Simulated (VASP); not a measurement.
Set up this calculation in VASP 6.6.1, as the native input.

```
Task                   : single point
Functional             : LDA
Potentials or basis    : VASP PAW LDA potentials, release 64 (Ga_d, N)
Cutoff                 : 600 eV
k mesh                 : 12 × 12 × 6
Occupations            : gaussian, width 0.02 eV
Spin                   : no spin polarisation
Dipole correction      : no
Further INCAR settings : ALGO = Normal; EDIFF = 1e-06; NBANDS = 26
```

The structure of GaN lies in POSCAR:

```
GaN
1.0
    3.1517879601      0.0000000000      0.0000000000
   -1.5758939801      2.7295284408      0.0000000000
    0.0000000000      0.0000000000      5.1384593868
Ga N
2 2
Direct
    0.3333333333      0.6666666667      0.0007977013
    0.6666666667      0.3333333333      0.5007977013
    0.3333333333      0.6666666667      0.3772022987
    0.6666666667      0.3333333333      0.8772022987
```

These files were run (other wordings do the same):

INCAR

```
SYSTEM = GaN
ALGO = Normal ; EDIFF = 1E-6
ENCUT = 600 ; GGA = CA
GGA_COMPAT = .FALSE. ; ISIF = 2
ISMEAR = 0 ; LASPH = .TRUE.
LCHARG = .FALSE. ; LREAL = .FALSE.
LWAVE = .FALSE. ; NBANDS = 26
NELM = 120 ; PREC = Accurate
SIGMA = 0.02
```

KPOINTS

```
k-points
0
G
  12 12 6
  0 0 0
```

Potentials or basis: VASP PAW LDA potentials, release 64 (Ga_d, N).

Command:

```bash
$ cat potpaw_LDA.64/Ga_d/POTCAR potpaw_LDA.64/N/POTCAR > POTCAR
$ mpirun -np 1 vasp_std > vasp.out
```

It gave:

- Pressure: 1.0 GPa
- Band gap on the k mesh: 2.15 eV

It took 2.6 min on 1 thread of Intel Xeon 8481C (shared host), peak memory 0.21 GiB.
